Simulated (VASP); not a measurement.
# In2O3 (R-3c) in VASP: relaxation of cell and atoms with PBE

Aim: the relaxation of cell and atoms of In2O3 with PBE.

All numbers are computed with VASP 6.6.1; they aren't measurements. Logs are shortened: lines on timing, memory, paths and dates and some standing lists are left out, and cuts for length are marked.

## (1) The cell of the first run

Symmetry: R-3c, No. 167, trigonal system. The conventional cell has a = 5.516 Å, b = 5.516 Å, c = 14.591 Å, α = 90.00°, β = 90.00°, γ = 120.00°. Within 2.8 Å of In (site symmetry 3) lie 6 O at 2.13 to 2.26 Å. O (site symmetry 2) has 4 In at 2.13 to 2.26 Å and 8 O at 2.83 to 3.12 Å within 3.2 Å.

## (2) Relaxation of cell and atoms, PBE

INCAR

```
PREC = Accurate
ENCUT = 600
EDIFF = 1E-6
ISMEAR = 0
SIGMA = 0.1
LREAL = False
LASPH = True
NELM = 100
ALGO = Normal
ISIF = 3
LWAVE = False
LCHARG = False
GGA = PE
IBRION = 2
NSW = 90
EDIFFG = -0.04
```

KPOINTS

```
regular mesh
0
Gamma
  6 6 6
```

POSCAR

```
In2O3
1.0
    2.7581043200      1.5923923300      4.8636865600
   -2.7581043200      1.5923923300      4.8636865600
    0.0000000000     -3.1847846500      4.8636865600
In O
4 6
Direct
    0.6428840200      0.6428840200      0.6428840200
    0.8571159800      0.8571159800      0.8571159800
    0.3571160100      0.3571160100      0.3571160100
    0.1428840000      0.1428840000      0.1428840000
    0.0464953000      0.7500000000      0.4535047100
    0.7500000000      0.4535047100      0.0464953000
    0.4535047100      0.0464953000      0.7500000000
    0.9535046800      0.2500000000      0.5464953200
    0.5464953200      0.9535046800      0.2500000000
    0.2500000000      0.5464953200      0.9535046800
```

Potentials or basis: VASP PAW PBE potentials, release 64 (In_d, O).

Command:

```sh
cat potpaw_PBE.64/In_d/POTCAR potpaw_PBE.64/O/POTCAR > POTCAR
mpirun -np 1 vasp_std > vasp.out
```

OUTCAR:

```text
PREC = Accurate
   ENCUT = 600
   EDIFF = 1E-6
   ISMEAR = 0
   LREAL = False
   LASPH = True
   NELM = 100
   ISIF = 3
   GGA = PE
   IBRION = 2
   NSW = 90
   EDIFFG = -0.04

 ion  position               nearest neighbor table
   1  0.643  0.643  0.643-   8 2.13   9 2.13  10 2.13   7 2.26   6 2.26   5 2.26   2 3.13   3 3.26
                             3 3.26   3 3.26   2 3.63   2 3.63   2 3.63   4 4.01   4 4.01   4 4.01
   2  0.857  0.857  0.857-  10 2.13   9 2.13   8 2.13   7 2.26   5 2.26   6 2.26   1 3.13   4 3.26
                             4 3.26   4 3.26   1 3.63   1 3.63   1 3.63   3 4.01   3 4.01   3 4.01
   3  0.357  0.357  0.357-   5 2.13   7 2.13   6 2.13   9 2.26  10 2.26   8 2.26   4 3.13   1 3.26
                             1 3.26   1 3.26   4 3.63   4 3.63   4 3.63   2 4.01   2 4.01   2 4.01
   4  0.143  0.143  0.143-   6 2.13   7 2.13   5 2.13   9 2.26   8 2.26  10 2.26   3 3.13   2 3.26
                             2 3.26   2 3.26   3 3.63   3 3.63   3 3.63   1 4.01   1 4.01   1 4.01
   5  0.046  0.750  0.454-   3 2.13   4 2.13   2 2.26   1 2.26
   6  0.750  0.454  0.046-   4 2.13   3 2.13   2 2.26   1 2.26
   7  0.454  0.046  0.750-   3 2.13   4 2.13   2 2.26   1 2.26
   8  0.954  0.250  0.546-   1 2.13   2 2.13   4 2.26   3 2.26
   9  0.546  0.954  0.250-   1 2.13   2 2.13   4 2.26   3 2.26
  10  0.250  0.546  0.954-   2 2.13   1 2.13   4 2.26   3 2.26

  LATTYP: Found a trigonal (rhomboedric) cell.
 ALAT       =     5.8136305117
 COS(alpha) =     0.5498507416

  Lattice vectors:

 A1 = (   2.7581043200,   1.5923923300,   4.8636865600)
 A2 = (  -2.7581043200,   1.5923923300,   4.8636865600)
 A3 = (   0.0000000000,  -3.1847846500,   4.8636865600)

Analysis of symmetry for initial positions (statically):
=====================================================================
 Subroutine PRICEL returns:
 Original cell was already a primitive cell.

 Routine SETGRP: Setting up the symmetry group for a
 trigonal (rhombohedral) supercell.

 Subroutine GETGRP returns: Found 12 space group operations
 (whereof  6 operations were pure point group operations)
 out of a pool of 12 trial point group operations.

The static configuration has the point symmetry S_6 .
 The point group associated with its full space group is D_3d.

Analysis of symmetry for dynamics (positions and initial velocities):
=====================================================================
 Subroutine PRICEL returns:
 Original cell was already a primitive cell.

 Routine SETGRP: Setting up the symmetry group for a
 trigonal (rhombohedral) supercell.

 Subroutine GETGRP returns: Found 12 space group operations
 (whereof  6 operations were pure point group operations)
 out of a pool of 12 trial point group operations.

The dynamic configuration has the point symmetry S_6 .
 The point group associated with its full space group is D_3d.

 Subroutine INISYM returns: Found 12 space group operations
 (whereof  6 operations are pure point group operations),
 and found     1 'primitive' translations

----------------------------------------------------------------------------------------

                                     Primitive cell

  volume of cell :     128.1674

  direct lattice vectors                    reciprocal lattice vectors
     2.758104320  1.592392330  4.863686560     0.181283933  0.104664324  0.068535118
    -2.758104320  1.592392330  4.863686560    -0.181283933  0.104664324  0.068535118
     0.000000000 -3.184784650  4.863686560     0.000000000 -0.209328648  0.068535118

  length of vectors
     5.813630512  5.813630512  5.813630554     0.220262452  0.220262452  0.220262447

  position of ions in fractional coordinates (direct lattice)
     0.642884020  0.642884020  0.642884020
     0.857115980  0.857115980  0.857115980
     0.357116010  0.357116010  0.357116010
     0.142884000  0.142884000  0.142884000
     0.046495300  0.750000000  0.453504710
     0.750000000  0.453504710  0.046495300
     0.453504710  0.046495300  0.750000000
     0.953504680  0.250000000  0.546495320
     0.546495320  0.953504680  0.250000000
     0.250000000  0.546495320  0.953504680

  ion indices of the primitive-cell ions
   primitive index   ion index
                 1           1
                 2           2
                 3           3
                 4           4
                 5           5
                 6           6
                 7           7
                 8           8
                 9           9
                10          10

----------------------------------------------------------------------------------------

 KPOINTS: regular mesh

Automatic generation of k-mesh.
 Grid dimensions read from file:
 generate k-points for:    6    6    6

 Generating k-lattice:

  Cartesian coordinates                     Fractional coordinates (reciprocal lattice)
     0.030213989  0.017444054  0.011422520     0.166666667 -0.000000000  0.000000000
    -0.030213989  0.017444054  0.011422520    -0.000000000  0.166666667  0.000000000
     0.000000000 -0.034888108  0.011422520     0.000000000  0.000000000  0.166666667

  Length of vectors
     0.036710409  0.036710409  0.036710408

  Shift w.r.t. Gamma in fractional coordinates (k-lattice)
     0.000000000  0.000000000  0.000000000

 Subroutine IBZKPT returns following result:
 ===========================================

 Found     32 irreducible k-points:

 Following reciprocal coordinates:
            Coordinates               Weight
  0.000000  0.000000  0.000000      1.000000
  0.166667  0.000000 -0.000000      6.000000
  0.333333 -0.000000 -0.000000      6.000000
  0.500000  0.000000 -0.000000      3.000000
  0.166667  0.166667 -0.000000      6.000000
  0.333333  0.166667  0.000000     12.000000
[... 16 lines left out ...]
  0.500000  0.500000  0.166667      6.000000
 -0.333333  0.500000  0.166667     12.000000
 [... further k-points ...]
   k-points           NKPTS =     32   k-points in BZ     NKDIM =     32   number of bands    NBANDS=     52
   number of dos      NEDOS =    301   number of ions     NIONS =     10
   total plane-waves  NPLWV = 110592
   dimension x,y,z NGX =    48 NGY =   48 NGZ =   48
   dimension x,y,z NGXF=    96 NGYF=   96 NGZF=   96
   ions per type =               4   6
   NGX,Y,Z   is equivalent  to a cutoff of  13.73, 13.73, 13.73 a.u.
   NGXF,Y,Z  is equivalent  to a cutoff of  27.45, 27.45, 27.45 a.u.
 SYSTEM =  unknown system
   PREC   = accura    normal or accurate (medium, high low for compatibility)
   ISTART =      0    job   : 0-new  1-cont  2-samecut
   ICHARG =      2    charge: 1-file 2-atom 10-const
   ISPIN  =      1    spin polarized calculation?
   LNONCOLLINEAR =      F non collinear calculations
   LSORBIT =      F    spin-orbit coupling
   LASPH  =      T    aspherical Exc in radial PAW
   ENCUT  =  600.0 eV  44.10 Ry    6.64 a.u.  11.61 11.61 11.61*2*pi/ulx,y,z
   NELM   =    100;   NELMIN=  2; NELMDL= -5     # of ELM steps
   EDIFF  = 0.1E-05   stopping-criterion for ELM
   LREAL  =      F    real-space projection
   EDIFFG = -.4E-01   stopping-criterion for IOM
   NSW    =     90    number of steps for IOM
   IBRION =      2    ionic relax: 0-MD 1-quasi-New 2-CG
   NFREE  =      1    steps in history (QN), initial steepest desc. (CG)
   ISIF   =      3    stress and relaxation
   ISYM   =      2    0-nonsym 1-usesym 2-fastsym
   POTIM  = 0.5000    time-step for ionic-motion
   TEBEG  =    0.0;   TEEND  =   0.0 temperature during run
   PSTRESS=    0.0 pullay stress
   NELECT =      88.0000    total number of electrons
   NUPDOWN=      -1.0000    fix difference up-down
   EMIN   =  10.00;   EMAX   =-10.00  energy-range for DOS
   EFERMI =   0.00;   METHOD = LEGACY
   ISMEAR =     0;   SIGMA  =   0.10  broadening in eV -4-tet -1-fermi 0-gaus
   EFERMI_NEDOS =   21; number of points for ismear=-14 and -15
   IALGO  =     38    algorithm
   IMIX   =      4    mixing-type and parameters
     AMIX     =   0.40;   BMIX     =  1.00
     AMIX_MAG =   1.60;   BMIX_MAG =  1.00
  volume/ion in A,a.u.               =      12.82        86.49
  Fermi-wavevector in a.u.,A,eV,Ry     =   1.444253  2.729242 28.379928  2.085866
  Thomas-Fermi vector in A             =   2.562569
   LORBIT       =      0    0 simple, 1 ext, 2 COOP (PROOUT), +10 PAW based schemes
   GGA     = PE    functional components
   LHFCALC =     F    Hartree Fock is set to
   AEXX    =    0.0000 exact exchange contribution
   IVDW    =     0    specifies the selected vdW correction
   LEPSILON=     F    determine dielectric tensor
   LRPA    =     F    only Hartree local field effects (RPA)
 conjugate gradient relaxation of ions
 non-spin polarized calculation
 Gauss-broadening in eV      SIGMA  =   0.10
  energy-cutoff  :      600.00
  volume of cell :      128.17
 maximum number of plane-waves:      4318
 NGX is ok and might be reduce to    48

--------------------------------------- Ionic step        1  -------------------------------------------

 number of electron      88.0000012 magnetization

 Free energy of the ion-electron system (eV)
  ---------------------------------------------------
  ext. energy  EPLUGINS =         0.00000000
  ---------------------------------------------------
  free energy    TOTEN  =       -55.40146530 eV

  energy without entropy =      -55.40146530  energy(sigma->0) =      -55.40146530

------------------------ aborting loop because EDIFF is reached ----------------------------------------

  FORCE on cell =-STRESS in cart. coord.  units (eV):
  Direction    XX          YY          ZZ          XY          YZ          ZX
  --------------------------------------------------------------------------------------
  -------------------------------------------------------------------------------------
  Total        4.8334005      4.8334008      4.2195376     -0.0000000      0.0000000      0.0000000
  in kB       60.4207026     60.4207068     52.7470106     -0.0000000      0.0000000      0.0000000
  external PRESSURE =      57.8628067 kB  Pullay stress =       0.0000000 kB
[... 73 lines left out ...]
  energy  without entropy=      -55.4159603342  energy(sigma->0) =      -55.41596034

--------------------------------------- Ionic step        3  -------------------------------------------

 number of electron      88.0000007 magnetization

 Free energy of the ion-electron system (eV)
  ---------------------------------------------------
  ext. energy  EPLUGINS =         0.00000000
  ---------------------------------------------------
  free energy    TOTEN  =       -55.48007043 eV

  energy without entropy =      -55.48007043  energy(sigma->0) =      -55.48007043

 E-fermi :   5.4731     XC(G=0): -10.9670

 val. band max:        5.0410817449   @ k =  -0.1667   0.1667   0.0000
 cond. band min:       5.9873838903   @ k =   0.0000   0.0000   0.0000
 fundamental gap:      0.9463021454
 Fermi energy:         5.4730786513

 k-point     1 :       0.0000    0.0000    0.0000
  band No.  band energies     occupation
      1     -12.2928      2.00000
      2     -11.4939      2.00000
      3     -11.4939      2.00000
      4     -11.2999      2.00000
      5     -11.2999      2.00000
      6     -11.2165      2.00000
[... 1309 lines left out ...]
     51      13.5878      0.00000
     52      14.2849      0.00000

 [... further k-points ...]

------------------------ aborting loop because EDIFF is reached ----------------------------------------

  FORCE on cell =-STRESS in cart. coord.  units (eV):
  Direction    XX          YY          ZZ          XY          YZ          ZX
  --------------------------------------------------------------------------------------
  -------------------------------------------------------------------------------------
  Total       -0.0568910     -0.0568910      0.1212805      0.0000000      0.0000000      0.0000000
  in kB       -0.6870974     -0.6870974      1.4647581      0.0000000      0.0000000      0.0000000
  external PRESSURE =       0.0301877 kB  Pullay stress =       0.0000000 kB
[... 25 lines left out ...]
  FREE ENERGIE OF THE ION-ELECTRON SYSTEM (eV)
  ---------------------------------------------------
  free  energy   TOTEN  =       -55.4800704283 eV

  energy  without entropy=      -55.4800704283  energy(sigma->0) =      -55.48007043

 reached required accuracy - stopping structural energy minimisation
```

Wall time 11 min (1 thread of AMD EPYC 9R45 (Zen 5), shared host); peak memory 0.43 GiB.

What came out:

```yaml
Free_energy: -55.4801 eV
Relaxed_volume: 13.27 Å³/atom
Relaxed_cell: a = 5.877 Å, b = 5.877 Å, c = 5.878 Å, α = 56.71°, β = 56.71°, γ = 56.71°
Space_group_after_relaxing_to_0.1_Å: R-3c (No. 167)
Energy_gained_by_relaxing: 7.9 meV/atom
Ionic_steps: 3
Pressure_after_relaxing: 0.0 GPa
Largest_force_after_relaxing: 0.004 eV/Å
Band_gap_on_the_k_mesh: 0.95 eV (least direct gap 1.03 eV)
```

Forces on the atoms (eV/Å):
```
In   0.000  0.000  0.004
In   0.000  0.000 -0.004
In   0.000  0.000 -0.004
In   0.000  0.000  0.004
O   -0.002 -0.004  0.000
O   -0.002  0.004  0.000
O    0.004  0.000  0.000
O    0.002  0.004  0.000
O   -0.004  0.000  0.000
O    0.002 -0.004  0.000
```

Step by step:
```csv
step,energy change (eV),largest force (eV/Å),pressure (GPa),volume (Å³)
1,0.0000,0.0720,5.79,128.17
2,-0.0145,0.0647,-4.58,136.95
3,-0.0786,0.0042,0.00,132.66
```

Final structure:
```xyz
10
Lattice="2.7914 1.6116 4.9149 -2.7914 1.6116 4.9149 0.0000 -3.2232 4.9149" Properties=species:S:1:pos:R:3 pbc="T T T"
In    0.0000    0.0000    9.4773
In    0.0000    0.0000   12.6397
In    0.0000    0.0000    5.2674
In    0.0000    0.0000    2.1049
O    -1.9638   -0.1782    6.1436
O     0.8276    1.7898    6.1436
O     1.1362   -1.6116    6.1436
O     1.9638    0.1782    8.6010
O    -1.1362    1.6116    8.6010
O    -0.8276   -1.7898    8.6010
```

Levels at points of the mesh, in eV from the valence-band top:
| k point | band 40 | band 41 | band 42 | band 43 | band 44 | band 45 | band 46 | band 47 | band 48 | band 49 |
| --- | --- | --- | --- | --- | --- | --- | --- | --- | --- | --- |
| (0.00, 0.00, 0.00) | -0.34 | -0.24 | -0.24 | -0.08 | -0.08 | 0.95 | 5.30 | 5.83 | 6.92 | 8.82 |
| (0.50, 0.00, 0.00) | -0.83 | -0.72 | -0.72 | -0.06 | -0.06 | 4.61 | 4.61 | 5.53 | 5.53 | 8.16 |
| (0.50, 0.50, 0.00) | -0.79 | -0.52 | -0.35 | -0.10 | -0.05 | 4.79 | 5.16 | 6.04 | 6.18 | 7.10 |
| (0.50, 0.50, 0.50) | -1.03 | -0.19 | -0.19 | -0.19 | -0.19 | 4.08 | 4.08 | 6.70 | 6.70 | 8.07 |

Caveat: spin-orbit coupling is left out, which moves the levels of the heavy elements. A k mesh can miss the band edges.
